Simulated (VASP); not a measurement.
Set up this calculation in VASP 6.6.1, as the native input.

```
Task                   : molecular dynamics
Functional             : LDA
Potentials or basis    : VASP PAW LDA potentials, release 64 (H, Br)
Cutoff                 : 350 eV
k mesh                 : 3 × 6 × 6
Occupations            : fermi-dirac, width 0.08 eV
Spin                   : no spin polarisation
Dipole correction      : no
Further INCAR settings : PREC = Normal; ALGO = Normal; EDIFF = 1e-05; ISYM = 0; MAXMIX = 40; IBRION = 0; POTIM = 0.5; NSW = 30
```

The structure of HBr lies in POSCAR:

```
HBr
1.0
    0.0000000000      5.6400000000      6.0630000000
    2.7775000000      0.0000000000      3.0315000000
    2.7775000000      2.8200000000      0.0000000000
H Br
2 2
Direct
    0.0000000000      0.0000000000      0.0000000000
    0.5000000000      0.0000000000      0.0000000000
    0.2500000000      0.5000000000      0.5000000000
    0.7500000000      0.5000000000      0.5000000000
```

The input as run:

INCAR

```
  PREC = Normal
  ENCUT = 350
  EDIFF = 1E-5
  ISMEAR = -1
  SIGMA = 0.08
  LREAL = False
  LASPH = True
  NELM = 120
  ALGO = Normal
  ISIF = 2
  LWAVE = False
  LCHARG = False
  IBRION = 0
  NSW = 30
  POTIM = 0.5
  TEBEG = 300.0
  TEEND = 300.0
  ISYM = 0
  NELMIN = 4
  RANDOM_SEED = 855663 0 0
  MDALGO = 1
  ANDERSEN_PROB = 0.0
  GGA_COMPAT = False
  MAXMIX = 40
```

KPOINTS

```
regular mesh
0
Gamma
  3 6 6
```

Potentials or basis: VASP PAW LDA potentials, release 64 (H, Br).

Run with:

```console
$ cat potpaw_LDA.64/H/POTCAR potpaw_LDA.64/Br/POTCAR > POTCAR
$ mpirun -np 1 vasp_std > vasp.out
```

It took 2.4 min on 1 thread of Intel(R) Xeon(R) 6975P-C (Granite Rapids) (shared host), peak memory 0.19 GiB.
